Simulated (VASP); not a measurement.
# SiO2 (Fm-3m) in VASP: a series of runs

SiO2 is run at these levels: PBE, PBE-based screened hybrid with 35 % exact exchange; tasks: single point.

Program: VASP 6.6.1. These are calculated values, not measurements. Logs are shortened: lines on timing, memory, paths and dates and some standing lists are left out, and cuts for length are marked.

## (1) The cell of the first run

Symmetry: Fm-3m, No. 225, cubic system. The conventional cell has a = 4.528 Å, b = 4.528 Å, c = 4.528 Å, α = 90.00°, β = 90.00°, γ = 90.00°. Si (site symmetry m-3m) has 8 O at 1.96 Å within 2.6 Å. O (site symmetry -43m) has 4 Si at 1.96 Å and 6 O at 2.26 Å within 2.6 Å.

## (2) Single point, PBE

Input file INCAR:

```
ALGO = Normal ; EDIFF = 1E-6
ENCUT = 600 ; GGA = PE
GGA_COMPAT = F ; ISIF = 2
ISMEAR = -1 ; LASPH = T
LCHARG = F ; LREAL = F
LWAVE = F ; NBANDS = 15
NELM = 120 ; PREC = Accurate
SIGMA = 0.001
```

Input file KPOINTS:

```
k-points
0
Gamma
  6 6 6
```

Input file POSCAR:

```
SiO2
1.0
    0.0000000000      2.2641691167      2.2641691167
    2.2641691167      0.0000000000      2.2641691167
    2.2641691167      2.2641691167      0.0000000000
Si O
1 2
Direct
    0.0000000000      0.0000000000      0.0000000000
    0.2500000000      0.2500000000      0.2500000000
    0.7500000000      0.7500000000      0.7500000000
```

Potentials or basis: VASP PAW PBE potentials, release 64 (Si, O).

The run is started by

```console
$ cat potpaw_PBE.64/Si/POTCAR potpaw_PBE.64/O/POTCAR > POTCAR
$ mpirun -np 1 vasp_std > vasp.out
```

OUTCAR:

```text
EDIFF = 1E-6
   ENCUT = 600
   GGA = PE
   ISIF = 2
   ISMEAR = -1
   LASPH = T
   LREAL = F
   NELM = 120
   PREC = Accurate

 ion  position               nearest neighbor table
   1  0.000  0.000  0.000-   2 1.96   3 1.96   3 1.96   3 1.96   3 1.96   2 1.96   2 1.96   2 1.96

   2  0.250  0.250  0.250-   1 1.96   1 1.96   1 1.96   1 1.96
   3  0.750  0.750  0.750-   1 1.96   1 1.96   1 1.96   1 1.96

  LATTYP: Found a face centered cubic cell.
 ALAT       =     4.5283382334

  Lattice vectors:

 A1 = (   0.0000000000,   2.2641691167,   2.2641691167)
 A2 = (   2.2641691167,   0.0000000000,   2.2641691167)
 A3 = (   2.2641691167,   2.2641691167,   0.0000000000)

Analysis of symmetry for initial positions (statically):
=====================================================================
 Subroutine PRICEL returns:
 Original cell was already a primitive cell.

 Routine SETGRP: Setting up the symmetry group for a
 face centered cubic supercell.

 Subroutine GETGRP returns: Found 48 space group operations
 (whereof 48 operations were pure point group operations)
 out of a pool of 48 trial point group operations.

The static configuration has the point symmetry O_h .

Analysis of symmetry for dynamics (positions and initial velocities):
=====================================================================
 Subroutine PRICEL returns:
 Original cell was already a primitive cell.

 Routine SETGRP: Setting up the symmetry group for a
 face centered cubic supercell.

 Subroutine GETGRP returns: Found 48 space group operations
 (whereof 48 operations were pure point group operations)
 out of a pool of 48 trial point group operations.

The dynamic configuration has the point symmetry O_h .

 Subroutine INISYM returns: Found 48 space group operations
 (whereof 48 operations are pure point group operations),
 and found     1 'primitive' translations

----------------------------------------------------------------------------------------

                                     Primitive cell

  volume of cell :      23.2144

  direct lattice vectors                    reciprocal lattice vectors
     0.000000000  2.264169117  2.264169117    -0.220831561  0.220831561  0.220831561
     2.264169117  0.000000000  2.264169117     0.220831561 -0.220831561  0.220831561
     2.264169117  2.264169117  0.000000000     0.220831561  0.220831561 -0.220831561

  length of vectors
     3.202018672  3.202018672  3.202018672     0.382491483  0.382491483  0.382491483

  position of ions in fractional coordinates (direct lattice)
     0.000000000  0.000000000  0.000000000
     0.250000000  0.250000000  0.250000000
     0.750000000  0.750000000  0.750000000

  ion indices of the primitive-cell ions
   primitive index   ion index
                 1           1
                 2           2
                 3           3

----------------------------------------------------------------------------------------

 KPOINTS: k-points

Automatic generation of k-mesh.
 Grid dimensions read from file:
 generate k-points for:    6    6    6

 Generating k-lattice:

  Cartesian coordinates                     Fractional coordinates (reciprocal lattice)
    -0.036805260  0.036805260  0.036805260     0.166666667  0.000000000  0.000000000
     0.036805260 -0.036805260  0.036805260     0.000000000  0.166666667  0.000000000
     0.036805260  0.036805260 -0.036805260     0.000000000  0.000000000  0.166666667

  Length of vectors
     0.063748581  0.063748581  0.063748581

  Shift w.r.t. Gamma in fractional coordinates (k-lattice)
     0.000000000  0.000000000  0.000000000

 Subroutine IBZKPT returns following result:
 ===========================================

 Found     16 irreducible k-points:

 Following reciprocal coordinates:
            Coordinates               Weight
  0.000000  0.000000  0.000000      1.000000
  0.166667  0.000000  0.000000      8.000000
  0.333333  0.000000  0.000000      8.000000
  0.500000  0.000000  0.000000      4.000000
  0.166667  0.166667  0.000000      6.000000
  0.333333  0.166667  0.000000     24.000000
[... 8 lines left out ...]
 -0.333333  0.333333  0.166667     24.000000
 -0.333333  0.500000  0.166667     12.000000
   k-points           NKPTS =     16   k-points in BZ     NKDIM =     16   number of bands    NBANDS=     15
   number of dos      NEDOS =    301   number of ions     NIONS =      3
   total plane-waves  NPLWV =  21952
   dimension x,y,z NGX =    28 NGY =   28 NGZ =   28
   dimension x,y,z NGXF=    56 NGYF=   56 NGZF=   56
   ions per type =               1   2
   NGX,Y,Z   is equivalent  to a cutoff of  14.54, 14.54, 14.54 a.u.
   NGXF,Y,Z  is equivalent  to a cutoff of  29.07, 29.07, 29.07 a.u.
 SYSTEM =  unknown system
   PREC   = accura    normal or accurate (medium, high low for compatibility)
   ISTART =      0    job   : 0-new  1-cont  2-samecut
   ICHARG =      2    charge: 1-file 2-atom 10-const
   ISPIN  =      1    spin polarized calculation?
   LNONCOLLINEAR =      F non collinear calculations
   LSORBIT =      F    spin-orbit coupling
   LASPH  =      T    aspherical Exc in radial PAW
   ENCUT  =  600.0 eV  44.10 Ry    6.64 a.u.   6.40  6.40  6.40*2*pi/ulx,y,z
   NELM   =    120;   NELMIN=  2; NELMDL= -5     # of ELM steps
   EDIFF  = 0.1E-05   stopping-criterion for ELM
   LREAL  =      F    real-space projection
   EDIFFG = 0.1E-04   stopping-criterion for IOM
   NSW    =      0    number of steps for IOM
   IBRION =     -1    ionic relax: 0-MD 1-quasi-New 2-CG
   NFREE  =      0    steps in history (QN), initial steepest desc. (CG)
   ISIF   =      2    stress and relaxation
   ISYM   =      2    0-nonsym 1-usesym 2-fastsym
   POTIM  = 0.5000    time-step for ionic-motion
   TEBEG  =    0.0;   TEEND  =   0.0 temperature during run
   PSTRESS=    0.0 pullay stress
   NELECT =      16.0000    total number of electrons
   NUPDOWN=      -1.0000    fix difference up-down
   EMIN   =  10.00;   EMAX   =-10.00  energy-range for DOS
   EFERMI =   0.00;   METHOD = LEGACY
   ISMEAR =    -1;   SIGMA  =   0.00  broadening in eV -4-tet -1-fermi 0-gaus
   EFERMI_NEDOS =   21; number of points for ismear=-14 and -15
   IALGO  =     38    algorithm
   IMIX   =      4    mixing-type and parameters
     AMIX     =   0.40;   BMIX     =  1.00
     AMIX_MAG =   1.60;   BMIX_MAG =  1.00
  volume/ion in A,a.u.               =       7.74        52.22
  Fermi-wavevector in a.u.,A,eV,Ry     =   1.446092  2.732718 28.452265  2.091182
  Thomas-Fermi vector in A             =   2.564200
   LORBIT       =      0    0 simple, 1 ext, 2 COOP (PROOUT), +10 PAW based schemes
   GGA     = PE    functional components
   LHFCALC =     F    Hartree Fock is set to
   AEXX    =    0.0000 exact exchange contribution
   IVDW    =     0    specifies the selected vdW correction
   LEPSILON=     F    determine dielectric tensor
   LRPA    =     F    only Hartree local field effects (RPA)
 non-spin polarized calculation
  energy-cutoff  :      600.00
  volume of cell :       23.21
 maximum number of plane-waves:       786
 NGX is ok and might be reduce to    28

 number of electron      16.0000000 magnetization

 Free energy of the ion-electron system (eV)
  ---------------------------------------------------
  ext. energy  EPLUGINS =         0.00000000
  ---------------------------------------------------
  free energy    TOTEN  =       -19.90757743 eV

  energy without entropy =      -19.90757743  energy(sigma->0) =      -19.90757743

 E-fermi :   9.7577     XC(G=0): -12.4158

 val. band max:        9.6584286239   @ k =   0.5000   0.5000   0.0000
 cond. band min:      11.7164430976   @ k =   0.5000   0.5000   0.0000
 fundamental gap:      2.0580144737
 Fermi energy:         9.7577194985

 k-point     1 :       0.0000    0.0000    0.0000
  band No.  band energies     occupation
      1     -13.3305      2.00000
      2      -6.4199      2.00000
      3       3.8239      2.00000
      4       3.8239      2.00000
      5       3.8239      2.00000
      6       7.3831      2.00000
      7       7.3831      2.00000
      8       7.3831      2.00000
      9      11.8830      0.00000
     10      15.6028      0.00000
     11      15.6028      0.00000
     12      15.6028      0.00000
     13      22.0876      0.00000
     14      22.0876      0.00000
     15      24.4870      0.00000

 k-point     2 :       0.1667    0.0000    0.0000
  band No.  band energies     occupation
      1     -12.9326      2.00000
      2      -6.9391      2.00000
      3       3.5191      2.00000
      4       3.8533      2.00000
      5       3.8533      2.00000
      6       6.2270      2.00000
      7       6.8961      2.00000
      8       6.8961      2.00000
      9      13.4250      0.00000
     10      15.9779      0.00000
     11      16.3296      0.00000
     12      16.3296      0.00000
     13      22.7959      0.00000
     14      22.7959      0.00000
     15      25.8011      0.00000

 k-point     3 :       0.3333    0.0000    0.0000
  band No.  band energies     occupation
      1     -11.8004      2.00000
      2      -8.3289      2.00000
      3       2.8474      2.00000
      4       4.0565      2.00000
      5       4.0565      2.00000
      6       4.9730      2.00000
      7       5.8573      2.00000
      8       5.8573      2.00000
      9      15.0629      0.00000
     10      17.9936      0.00000
     11      18.2470      0.00000
     12      18.2470      0.00000
     13      23.7144      0.00000
     14      23.7144      0.00000
     15      26.5607      0.00000
[... 199 lines left out ...]
 k-point    15 :      -0.3333    0.3333    0.1667
  band No.  band energies     occupation
      1      -9.7838      2.00000
      2      -9.7228      2.00000
      3      -0.5423      2.00000
      4       0.9883      2.00000
      5       4.6307      2.00000
      6       4.6605      2.00000
      7       8.2883      2.00000
      8       8.7396      2.00000
      9      14.8103      0.00000
     10      18.3076      0.00000
     11      20.1484      0.00000
     12      20.6018      0.00000
     13      21.7216      0.00000
     14      25.0330      0.00000
     15      29.1231      0.00000

 k-point    16 :      -0.3333    0.5000    0.1667
  band No.  band energies     occupation
      1     -10.1045      2.00000
      2      -9.0330      2.00000
      3      -1.4019      2.00000
      4       0.6959      2.00000
      5       3.0915      2.00000
      6       6.5226      2.00000
      7       8.8380      2.00000
      8       9.4537      2.00000
      9      13.5206      0.00000
     10      18.8984      0.00000
     11      19.3256      0.00000
     12      21.4059      0.00000
     13      22.5137      0.00000
     14      26.0054      0.00000
     15      28.2783      0.00000

------------------------ aborting loop because EDIFF is reached ----------------------------------------

  FORCE on cell =-STRESS in cart. coord.  units (eV):
  Direction    XX          YY          ZZ          XY          YZ          ZX
  --------------------------------------------------------------------------------------
  -------------------------------------------------------------------------------------
  Total        1.4428136      1.4428136      1.4428136      0.0000000     -0.0000000      0.0000000
  in kB       99.5781930     99.5781930     99.5781930      0.0000000     -0.0000000      0.0000000
  external PRESSURE =      99.5781930 kB  Pullay stress =       0.0000000 kB

 VOLUME and BASIS-vectors are now :
 -----------------------------------------------------------------------------
  energy-cutoff  :      600.00
  volume of cell :       23.21
      direct lattice vectors                 reciprocal lattice vectors
     0.000000000  2.264169117  2.264169117    -0.220831561  0.220831561  0.220831561
     2.264169117  0.000000000  2.264169117     0.220831561 -0.220831561  0.220831561
     2.264169117  2.264169117  0.000000000     0.220831561  0.220831561 -0.220831561

 POSITION                                       TOTAL-FORCE (eV/Angst)
 -----------------------------------------------------------------------------------
      0.00000      0.00000      0.00000        -0.000000      0.000000      0.000000
      1.13208      1.13208      1.13208        -0.000000     -0.000000     -0.000000
      3.39625      3.39625      3.39625         0.000000      0.000000     -0.000000
 -----------------------------------------------------------------------------------
    total drift:                                0.000000      0.000000      0.000000

  FREE ENERGIE OF THE ION-ELECTRON SYSTEM (eV)
  ---------------------------------------------------
  free  energy   TOTEN  =       -19.9075774266 eV

  energy  without entropy=      -19.9075774266  energy(sigma->0) =      -19.90757743
```

Run time: 9.4 s. Hardware: 1 thread of Intel Xeon 8259CL, shared host; peak memory 0.15 GiB.

Results:

| Item | Value |
| --- | --- |
| Free energy | -19.9076 eV |
| Pressure | 10.0 GPa |
| Band gap on the k mesh | 2.06 eV |

Levels at points of the mesh, in eV from the valence-band top:
| k point | band 5 | band 6 | band 7 | band 8 | band 9 | band 10 | band 11 | band 12 |
| --- | --- | --- | --- | --- | --- | --- | --- | --- |
| (0.00, 0.00, 0.00) | -5.83 | -2.28 | -2.28 | -2.28 | 2.22 | 5.94 | 5.94 | 5.94 |
| (0.50, 0.00, 0.00) | -5.27 | -5.11 | -4.52 | -4.52 | 6.06 | 9.85 | 10.10 | 10.10 |
| (0.50, 0.50, 0.00) | -8.19 | -1.00 | -1.00 | 0.00 | 2.06 | 8.25 | 11.25 | 12.78 |

Caveat: the cell stands under pressure; the structure was generated, so it needn't be the stable form of SiO2. A k mesh can miss the band edges.

(Part 1 of 2 ends here.)
